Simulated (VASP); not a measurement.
A run of VASP 6.6.1:

The input POSCAR:

```
Cs2CuF6
1.0
    8.8730260000      0.0000000000      0.0000000000
    0.0000000000      8.8730260000      0.0000000000
    0.0000000000      0.0000000000      8.8730260000
Cs Cu F
8 4 24
Direct
    0.2344070670      0.2489342418      0.2921776630
    0.7876794230      0.7400068477      0.7425313529
    0.7677764046      0.7529223965      0.2554934472
    0.2621090032      0.2346324692      0.7247133052
    0.7393757214      0.2796002176      0.7300102581
    0.2490582131      0.7624118311      0.2437274499
    0.2366610895      0.7522349196      0.8032209080
    0.7098705673      0.2254924081      0.2295834589
   -0.0027724476      0.0373040719     -0.0178631281
    0.5224824090      0.5194282086      0.0004282643
    0.5170502149     -0.0460045987      0.5221217654
   -0.0233854831      0.5037064019      0.4850318257
    0.5242743569      0.4856967623      0.1944545187
    0.5087779524      0.5258634428      0.8086080217
    0.1959985241      0.4895849511      0.4766581322
    0.4935858410      0.1518422238      0.5177602320
    0.7770742473      0.4870040953      0.4983981789
    0.5264269484      0.7493835812      0.5242292765
   -0.0186294957      0.0427362661      0.1874670490
    0.0009016090      0.0198466679      0.7780547471
    0.7170045484     -0.0158345079      0.5214117484
    0.0030203901      0.7008770176      0.4886833421
    0.3190230706     -0.0553475218      0.5188083524
   -0.0322099811      0.2977112881      0.4680928468
    0.0049813897      0.4883339686      0.6792609421
   -0.0182801222      0.5275990401      0.2945331164
    0.7193487318      0.5010691956     -0.0221908512
   -0.0092978427      0.2328630616     -0.0437843865
    0.3112805034      0.4988264432      0.0065817456
   -0.0187309267      0.8407503821      0.0074495443
    0.5144017385     -0.0353318023      0.7193036513
    0.4891792270     -0.0403582724      0.3256949771
    0.1932936971      0.0325142742      0.0006085861
    0.5242405466      0.7099043776      0.0013186031
    0.8043141089      0.0273863730     -0.0439083578
    0.5166895713      0.3151010715     -0.0232389717
```

The input INCAR.step1:

```
ALGO = Normal
EDIFF = 1E-4
ENCUT = 520
GGA = PE
ISMEAR = -1
LASPH = T
LCHARG = F
LREAL = Auto
LWAVE = T
NBANDS = 166
NELM = 80
PREC = Accurate
SIGMA = 0.05
```

File INCAR.step2:

```
ALGO = Normal
EDIFF = 1E-7
ENCUT = 520
ISIF = 2
ISMEAR = -1
ISTART = 1
LASPH = T
LCHARG = F
LMIXTAU = T
LREAL = Auto
LWAVE = F
METAGGA = R2SCAN
NBANDS = 166
NELM = 80
PREC = Accurate
SIGMA = 0.05
```

The input KPOINTS:

```
k-points
0
Gamma
  1 1 1
```

Potentials or basis: VASP PAW PBE potentials, release 64 (Cs_sv, Cu, F).

Run with:

```sh
$ cat potpaw_PBE.64/Cs_sv/POTCAR potpaw_PBE.64/Cu/POTCAR potpaw_PBE.64/F/POTCAR > POTCAR
$ cp INCAR.step1 INCAR
$ mpirun -np 1 vasp_gam > vasp.out
$ cp INCAR.step2 INCAR
$ mpirun -np 1 vasp_gam > vasp.out
```

Hardware: 1 thread of Intel(R) Xeon(R) 6975P-C (Granite Rapids), with other jobs on the host.

How long does it take, and how much memory?

It took 13 min on 1 thread of Intel(R) Xeon(R) 6975P-C (Granite Rapids), with other jobs on the host, peak memory 0.84 GiB. Counts: k points 1.
